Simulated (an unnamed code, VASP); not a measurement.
## AgCl: VASP beside the unnamed code

File INCAR:

```
  PREC = Accurate
  ENCUT = 520
  EDIFF = 1E-6
  ISMEAR = 0
  SIGMA = 0.01
  LREAL = F
  LASPH = T
  NELM = 60
  ALGO = Normal
  ISIF = 2
  LWAVE = F
  LCHARG = F
  GGA = PE
  NBANDS = 26
```

The input KPOINTS:

```
regular mesh
0
Gamma
  6 6 4
```

Contents of POSCAR:

```
AgCl
1.0
    3.8838736894      0.0000000000      0.1931475457
    0.0000000000      3.8875763828      0.0000000000
   -0.2690555130      0.0000000000      5.4895178148
Ag Cl
2 2
Direct
    0.2503409233      0.2500000000      0.2503830942
    0.7496590767      0.7500000000      0.7496169058
    0.7499411149      0.7500000000      0.2497124012
    0.2500588851      0.2500000000      0.7502875988
```

Input for the unnamed code:

```yaml
crystal:
  lattice:
    - [3.8838736894, 0.0, 0.1931475457]
    - [0.0, 3.8875763828, 0.0]
    - [-0.269055513, 0.0, 5.4895178148]
  atoms:
    - { symbol: Ag, position: [0.2503409233, 0.25, 0.2503830942] }
    - { symbol: Ag, position: [0.7496590767, 0.75, 0.7496169058] }
    - { symbol: Cl, position: [0.7499411149, 0.75, 0.2497124012] }
    - { symbol: Cl, position: [0.2500588851, 0.25, 0.7502875988] }
kpoints:
  mp_grid: { grid: [6, 6, 4] }
hamiltonian:
  xc: pbe
scf:
  occupations: { method: fixed }
  n_extra_bands: 5
output:
  forces: true
  stress: true
  eigenvalues: true
```

Alike in both runs: task single point; functional PBE; k mesh 6 × 6 × 4; no spin polarisation.

|  | VASP | unnamed code |
| --- | --- | --- |
| version | VASP 6.6.1 | unnamed code |
| potentials or method | VASP PAW PBE potentials, release 64 (Ag, Cl) | plane waves, PAW |
| plane-wave cutoff (eV) | 520 | 420 |
| occupations | gaussian, width 0.01 eV | fixed |
| valence electrons in the cell | 36 | 52 |

```tsv
	VASP	unnamed code	unnamed code less VASP
gap on the k mesh at the Fermi level (eV)	0.90	0.90	+0.003
pressure (GPa)	2.9	3.0	+0.14
```

VASP's potentials hold 36 valence electrons a cell and the unnamed code's 52, so a difference there can come from the potentials and not from the codes.

How long it took:

|  | VASP | unnamed code |
| --- | --- | --- |
| wall time | not given | 2.9 s |
| run on | 1 core | 2 threads |
| processor | Intel Xeon Platinum 8488C (Sapphire Rapids) | Arm Neoverse V2 |
| launch command | `mpirun -np 1 vasp_std > vasp.out` | `dft run input.yaml --threads 2 --pin off --max-ram 2764MiB --backend cpu --events-out ev --progress --plain --runs-dir out` |

Each run was timed once on a shared host, so it is rough. A run may also have computed things that aren't shown. The unnamed code was a development build.
